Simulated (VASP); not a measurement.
Here is a VASP 6.6.1 calculation.

Contents of INCAR:

```
SYSTEM = Os
PREC = Accurate
ENCUT = 600
EDIFF = 1E-6
ISMEAR = -1
SIGMA = 0.05
LREAL = .False.
LASPH = .True.
NELM = 120
ALGO = Normal
ISIF = 2
LWAVE = .False.
LCHARG = .False.
GGA = PS
NBANDS = 10
GGA_COMPAT = .False.
```

The input KPOINTS:

```
Automatic mesh
0
Gamma
  14 14 14
  0 0 0
```

The input POSCAR:

```
Os
1.0
    0.0583500000      1.9741750000      1.9741750000
    1.9741750000      0.0583500000      1.9741750000
    1.9741750000      1.9741750000      0.0583500000
Os
1
Direct
    0.0000000000      0.0000000000      0.0000000000
```

Potentials or basis: VASP PAW PBE potentials, release 64 (Os).

Run with:

```bash
$ cat potpaw_PBE.64/Os/POTCAR > POTCAR
$ mpirun -np 1 vasp_std > vasp.out
```

Problem. Estimate the pressure.

Solution. -18.7 GPa.

Problem. Estimate the band gap on the k mesh.

Solution. Zero (bands 4 and 5 overlap by 3.55 eV).

Stress tensor (GPa, compression positive):
```
-18.67  -7.74  -7.74
 -7.74 -18.67  -7.74
 -7.74  -7.74 -18.67
```

Caveat: the cell differs from its parent crystal (equal xy, yz and zx shear strains of +3 %); the cell stands under tension; the PAW data sets were made with another functional, which shifts forces and pressure a little; spin-orbit coupling is left out, which moves the levels of the heavy elements.

Timing: the PBEsol single point behind this took 33 s (wall time) on one MPI rank of Intel Xeon 8481C. The host was shared with other jobs.
